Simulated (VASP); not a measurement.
# MnO (Fm-3m) in VASP: single point with PBE+U

Aim: the single point of MnO with PBE+U.

Everything below comes from runs of VASP 6.6.1. Logs are shortened: lines on timing, memory, paths and dates and some standing lists are left out, and cuts for length are marked.

## Step 1: The cell of the first run

It takes space group Fm-3m (No. 225, cubic). Conventional cell: a = 4.444 Å, b = 4.444 Å, c = 4.444 Å, α = 90.00°, β = 90.00°, γ = 90.00°. Within 2.9 Å of Mn (site symmetry m-3m) lie 6 O at 2.22 Å. Within 2.9 Å of O (site symmetry m-3m) lie 6 Mn at 2.22 Å.

## Step 2: Single point, PBE+U, collinear spin, ferromagnetic start

The input, INCAR:

```
PREC = Accurate ; ENCUT = 1340
EDIFF = 1E-6 ; ISMEAR = 0
SIGMA = 0.05 ; LREAL = False
LASPH = True ; NELM = 200
ALGO = Normal ; ISIF = 2
LWAVE = False ; LCHARG = False
ISPIN = 2 ; MAGMOM = 0.5 0
LORBIT = 11 ; LMAXMIX = 4
LDAU = True ; LDAUTYPE = 2
LDAUL = 2 -1 ; LDAUU = 3.9 0
LDAUJ = 0 0 ; LDAUPRINT = 1
GGA = PE ; NBANDS = 22
GGA_COMPAT = False
```

The input, KPOINTS:

```
regular mesh
0
Gamma
  12 12 12
```

The input, POSCAR:

```
MnO
1.0
    0.0000000000      2.2220003343      2.2220003343
    2.2220003343      0.0000000000      2.2220003343
    2.2220003343      2.2220003343      0.0000000000
Mn O
1 1
Direct
    0.0000000000      0.0000000000      0.0000000000
    0.5000000000      0.5000000000      0.5000000000
```

Potentials or basis: VASP PAW PBE potentials, release 64 (Mn_sv, O_h).

On the command line:

```bash
$ cat potpaw_PBE.64/Mn_sv/POTCAR potpaw_PBE.64/O_h/POTCAR > POTCAR
$ mpirun -np 1 vasp_std > vasp.out
```

OUTCAR:

```text
PREC = Accurate
   ENCUT = 1340
   EDIFF = 1E-6
   ISMEAR = 0
   LREAL = False
   LASPH = True
   NELM = 200
   ISIF = 2
   ISPIN = 2
   LORBIT = 11
   GGA = PE

 ion  position               nearest neighbor table
   1  0.000  0.000  0.000-
   2  0.500  0.500  0.500-

  LATTYP: Found a face centered cubic cell.
 ALAT       =     4.4440006686

  Lattice vectors:

 A1 = (   0.0000000000,   2.2220003343,   2.2220003343)
 A2 = (   2.2220003343,   0.0000000000,   2.2220003343)
 A3 = (   2.2220003343,   2.2220003343,   0.0000000000)

Analysis of symmetry for initial positions (statically):
=====================================================================
 Subroutine PRICEL returns:
 Original cell was already a primitive cell.

 Routine SETGRP: Setting up the symmetry group for a
 face centered cubic supercell.

 Subroutine GETGRP returns: Found 48 space group operations
 (whereof 48 operations were pure point group operations)
 out of a pool of 48 trial point group operations.

The static configuration has the point symmetry O_h .

Analysis of symmetry for dynamics (positions and initial velocities):
=====================================================================
 Subroutine PRICEL returns:
 Original cell was already a primitive cell.

 Routine SETGRP: Setting up the symmetry group for a
 face centered cubic supercell.

 Subroutine GETGRP returns: Found 48 space group operations
 (whereof 48 operations were pure point group operations)
 out of a pool of 48 trial point group operations.

The dynamic configuration has the point symmetry O_h .

Analysis of structural, dynamic, and magnetic symmetry:
=====================================================================
 Subroutine PRICEL returns:
 Original cell was already a primitive cell.

 Routine SETGRP: Setting up the symmetry group for a
[... 172 lines left out ...]
  o =  0.0140  v =  0.0000  0.0000  0.0000  0.0000  0.0000 -0.0017 -0.9791 -0.0000  0.2034 -0.0000      0.0000  0.0000  0.0000  0.0000  0.0000  0.0000  0.0000  0.0000  0.0000  0.0000
  o =  0.0140  v =  0.0000  0.0000  0.0000  0.0000  0.0000  0.9999 -0.0048 -0.0000 -0.0147  0.0000      0.0000  0.0000  0.0000  0.0000  0.0000  0.0000  0.0000  0.0000  0.0000  0.0000
  o =  0.0529  v =  0.0000  0.0000  0.0000  0.0000  0.0000  0.0000  0.0000  1.0000  0.0000 -0.0014      0.0000  0.0000  0.0000  0.0000  0.0000  0.0000  0.0000  0.0000  0.0000  0.0000
  o =  0.0529  v =  0.0000  0.0000  0.0000  0.0000  0.0000 -0.0000 -0.0000  0.0014 -0.0000  1.0000      0.0000  0.0000  0.0000  0.0000  0.0000  0.0000  0.0000  0.0000  0.0000  0.0000
  o =  0.9120  v =  1.0000  0.0000  0.0000  0.0000  0.0000  0.0000  0.0000  0.0000  0.0000  0.0000      0.0000  0.0000  0.0000  0.0000  0.0000  0.0000  0.0000  0.0000  0.0000  0.0000
  o =  0.9120  v =  0.0000  0.1429  0.0000  0.9897  0.0000  0.0000  0.0000  0.0000  0.0000  0.0000      0.0000  0.0000  0.0000  0.0000  0.0000  0.0000  0.0000  0.0000  0.0000  0.0000
  o =  0.9120  v =  0.0000  0.9897 -0.0000 -0.1429  0.0000  0.0000  0.0000  0.0000  0.0000  0.0000      0.0000  0.0000  0.0000  0.0000  0.0000  0.0000  0.0000  0.0000  0.0000  0.0000
  o =  0.9454  v =  0.0000  0.0000  0.9997 -0.0000  0.0262  0.0000  0.0000  0.0000  0.0000  0.0000      0.0000  0.0000  0.0000  0.0000  0.0000  0.0000  0.0000  0.0000  0.0000  0.0000
  o =  0.9454  v =  0.0000 -0.0000 -0.0262 -0.0000  0.9997  0.0000  0.0000  0.0000  0.0000  0.0000      0.0000  0.0000  0.0000  0.0000  0.0000  0.0000  0.0000  0.0000  0.0000  0.0000

 number of electron      21.0000003 magnetization       5.0002666

 Free energy of the ion-electron system (eV)
  ---------------------------------------------------
  ext. energy  EPLUGINS =         0.00000000
  ---------------------------------------------------
  free energy    TOTEN  =       -15.32565903 eV

  energy without entropy =      -15.32565617  energy(sigma->0) =      -15.32565760

 E-fermi :   9.1479     XC(G=0): -11.8560

 val. band max:        9.0487639087   @ k =   0.5000   0.0000   0.0000
 cond. band min:       9.2171269633   @ k =   0.0000   0.0000   0.0000
 fundamental gap:      0.1683630545
 Fermi energy:         9.1478693693

 spin component 1

 k-point     1 :       0.0000    0.0000    0.0000
  band No.  band energies     occupation
      1     -71.9744      1.00000
      2     -40.7210      1.00000
      3     -40.7210      1.00000
      4     -40.7210      1.00000
      5     -10.3909      1.00000
      6       5.0136      1.00000
[... 1193 lines left out ...]
     21      34.9650      0.00000
     22      36.7998      0.00000

 [... further k-points ...]

------------------------ aborting loop because EDIFF is reached ----------------------------------------

  FORCE on cell =-STRESS in cart. coord.  units (eV):
  Direction    XX          YY          ZZ          XY          YZ          ZX
  --------------------------------------------------------------------------------------
  -------------------------------------------------------------------------------------
  Total        0.9273242      0.9273242      0.9273242     -0.0000000     -0.0000000      0.0000000
  in kB       67.7142097     67.7142097     67.7142097     -0.0000000     -0.0000000      0.0000000
  external PRESSURE =      67.7142097 kB  Pullay stress =       0.0000000 kB

 VOLUME and BASIS-vectors are now :
 -----------------------------------------------------------------------------
  energy-cutoff  :     1340.00
  volume of cell :       21.94
      direct lattice vectors                 reciprocal lattice vectors
     0.000000000  2.222000334  2.222000334    -0.225022468  0.225022468  0.225022468
     2.222000334  0.000000000  2.222000334     0.225022468 -0.225022468  0.225022468
     2.222000334  2.222000334  0.000000000     0.225022468  0.225022468 -0.225022468

 POSITION                                       TOTAL-FORCE (eV/Angst)
 -----------------------------------------------------------------------------------
      0.00000      0.00000      0.00000        -0.000000     -0.000000     -0.000000
      2.22200      2.22200      2.22200         0.000000      0.000000      0.000000
 -----------------------------------------------------------------------------------
    total drift:                                0.000000     -0.000000     -0.000000

  FREE ENERGIE OF THE ION-ELECTRON SYSTEM (eV)
  ---------------------------------------------------
  free  energy   TOTEN  =       -15.3256590313 eV

  energy  without entropy=      -15.3256561750  energy(sigma->0) =      -15.32565760

 total charge

# of ion       s       p       d       tot
------------------------------------------
    1        2.116   6.015   4.751  12.883
    2        1.037   2.315   0.000   3.353
--------------------------------------------------
tot          3.154   8.331   4.751  16.235

 magnetization (x)

# of ion       s       p       d       tot
------------------------------------------
    1        0.023   0.015   4.460   4.499
    2        0.024   0.116   0.000   0.139
--------------------------------------------------
tot          0.047   0.131   4.460   4.638
```

OSZICAR:

```text
N       E                     dE             d eps       ncg     rms          rms(c)
DAV:   1     0.421201535503E+03    0.42120E+03   -0.18242E+04  6404   0.220E+03
DAV:   2     0.243713646346E+02   -0.39683E+03   -0.37166E+03  6486   0.575E+02
DAV:   3    -0.100472558372E+02   -0.34419E+02   -0.32387E+02  8194   0.177E+02
DAV:   4    -0.124706123185E+02   -0.24234E+01   -0.23781E+01 10534   0.408E+01
DAV:   5    -0.125157138864E+02   -0.45102E-01   -0.45093E-01  7772   0.515E+00    0.156E+01
DAV:   6    -0.142169605648E+02   -0.17012E+01   -0.30834E+01  9870   0.650E+01    0.300E+01
DAV:   7    -0.139501361705E+02    0.26682E+00   -0.60541E+00  9198   0.432E+01    0.154E+01
DAV:   8    -0.151413562319E+02   -0.11912E+01   -0.41667E-01  9368   0.683E+00    0.870E+00
DAV:   9    -0.152874383938E+02   -0.14608E+00   -0.32858E-01  8810   0.699E+00    0.396E+00
DAV:  10    -0.152594822769E+02    0.27956E-01   -0.31732E-02  8622   0.219E+00    0.347E+00
DAV:  11    -0.153198967170E+02   -0.60414E-01   -0.34716E-02  9800   0.256E+00    0.998E-01
DAV:  12    -0.153251666898E+02   -0.52700E-02   -0.92761E-03  8958   0.107E+00    0.208E-01
DAV:  13    -0.153253327664E+02   -0.16608E-03   -0.97926E-04  7834   0.353E-01    0.206E-01
DAV:  14    -0.153254828662E+02   -0.15010E-03   -0.18393E-04  9352   0.152E-01    0.128E-01
DAV:  15    -0.153256546192E+02   -0.17175E-03   -0.73197E-05  7546   0.943E-02    0.244E-02
DAV:  16    -0.153256586261E+02   -0.40069E-05   -0.12729E-05  8836   0.394E-02    0.714E-03
DAV:  17    -0.153256590313E+02   -0.40525E-06   -0.45914E-07  5866   0.105E-02
   1 F= -.15325659E+02 E0= -.15325658E+02  d E =-.285638E-05  mag=     4.9997
```

stdout:

```text
POSCAR found type information on POSCAR MnO
 POSCAR found :  2 types and       2 ions
 scaLAPACK will be used
 LDA part: xc-table for (Slater+PW92), standard interpolation
 POSCAR, INCAR and KPOINTS ok, starting setup
 FFT: planning ... GRIDC
 FFT: planning ... GRID_SOFT
 FFT: planning ... GRID
 WAVECAR not read
 entering main loop
```

Wall time 2.9 min (1 thread of Intel Xeon 6975P-C (Granite Rapids), shared host); peak memory 0.43 GiB.

What came out:

- Free energy: -15.3257 eV
- Pressure: 6.8 GPa
- Band gap on the k mesh: 0.17 eV (least direct gap 2.73 eV)
- Net moment: 5.00 μB per cell
- Site moments: Mn +4.50; O +0.14 μB
- Valence electrons inside the program's atomic spheres: Mn 12.88; O 3.35

Eigenvalues of the final occupation matrices:
```tsv
site	spin	trace	eigenvalues
site 1 d	1	4.63	0.91 0.91 0.91 0.95 0.95
site 1 d	2	0.15	0.01 0.01 0.01 0.05 0.05
```

Caveat: the cell stands under pressure; a cell with one magnetic atom can't hold antiferromagnetic order, which such compounds often take. The state reached can hang on the start; a lower one may exist.
